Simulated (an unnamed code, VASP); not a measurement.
**NaRu: VASP beside the unnamed code**

File INCAR:

```
ALGO     = Fast           # electronic algorithm
EDIFF    = 1E-7           # SCF threshold, eV
EDIFFG   = -0.01          # ionic threshold
ENCUT    = 600            # plane-wave cutoff, eV
GGA      = PE             # functional
IBRION   = 2              # ionic algorithm
ISIF     = 3              # what is computed and relaxed
ISMEAR   = 0              # smearing method
LASPH    = T              # aspherical terms in the spheres
LCHARG   = F              # write CHGCAR
LREAL    = F              # projectors in reciprocal space
LWAVE    = F              # write WAVECAR
NELM     = 80             # most SCF steps
NSW      = 100            # ionic steps
PREC     = Accurate       # precision mode
SIGMA    = 0.1            # smearing width, eV
```

File KPOINTS:

```
k-points
0
Gamma
  24 24 12
```

Contents of POSCAR:

```
NaRu
1.0
    2.7066120623      0.0000000000      0.0000000000
   -1.3533060312      2.3439948042      0.0000000000
    0.0000000000      0.0000000000      5.2184436158
Na Ru
1 1
Direct
    0.6666666667      0.3333333333      0.0000000000
    0.0000000000      0.0000000000      0.5000000000
```

Input for the unnamed code:

```yaml
crystal:
  lattice:
    - [2.7066120623, 0.0, 0.0]
    - [-1.3533060312, 2.3439948042, 0.0]
    - [0.0, 0.0, 5.2184436158]
  atoms:
    - { symbol: Na, position: [0.6666666667, 0.3333333333, 0.0] }
    - { symbol: Ru, position: [0.0, 0.0, 0.5] }
basis:
  ecutwfc: 420
kpoints:
  mp_grid: { grid: [24, 24, 12] }
hamiltonian:
  xc: pbe
scf:
  occupations: { method: gaussian, width: 0.1 }
output:
  forces: true
  stress: true
  eigenvalues: true
  write_density: true
  write_potential: true
  elf: true
  volumetric_format: npy
relax:
  adjacent_minimum: "off"
  f_tol: 0.01
  max_steps: 80
  cell: { stress_tol: 0.05 }
```

Alike in both runs: task relaxation of cell and atoms; functional PBE; k mesh 24 × 24 × 12; occupations gaussian, width 0.1 eV; no spin polarisation.

|  | VASP | unnamed code |
| --- | --- | --- |
| version | VASP 6.6.1 | unnamed code |
| potentials or method | VASP PAW PBE potentials, release 64 (Na_pv, Ru_pv) | scalar-relativistic, plane waves, PAW |
| plane-wave cutoff (eV) | 600 | 420 |
| valence electrons in the cell | 21 | 25 |

```tsv
	VASP	unnamed code	unnamed code less VASP
gap on the k mesh at the Fermi level, each at its own relaxed structure (eV)	none	none	-
relaxed volume (Å³/atom)	16.55	16.55	+0.001
relaxed length of the cell vector where the two differ most in proportion (Å)	5.231	5.231	+0.0005
```

A gap of «none» marks a metal or a gap that the smearing closes. VASP's potentials hold 21 valence electrons a cell and the unnamed code's 25, so a difference there can come from the potentials and not from the codes.

Time and hardware:

|  | VASP | unnamed code |
| --- | --- | --- |
| wall time | not given | 72 s |
| run on | 1 core | 1 thread |
| processor | Intel Xeon 6975P-C (Granite Rapids) | Intel Xeon Platinum 8488C (Sapphire Rapids) |
| launch command | `mpirun -np 1 vasp_std > vasp.out` | `dft run input.yaml --threads 1 --pin off --max-ram 2560MiB --backend cpu --events-out ev --progress --plain --runs-dir out` |

Each time is that of a single run on a host shared with other jobs, which can slow it. The unnamed code's time covers its whole relaxation, of 4 steps. The unnamed code was a development build.
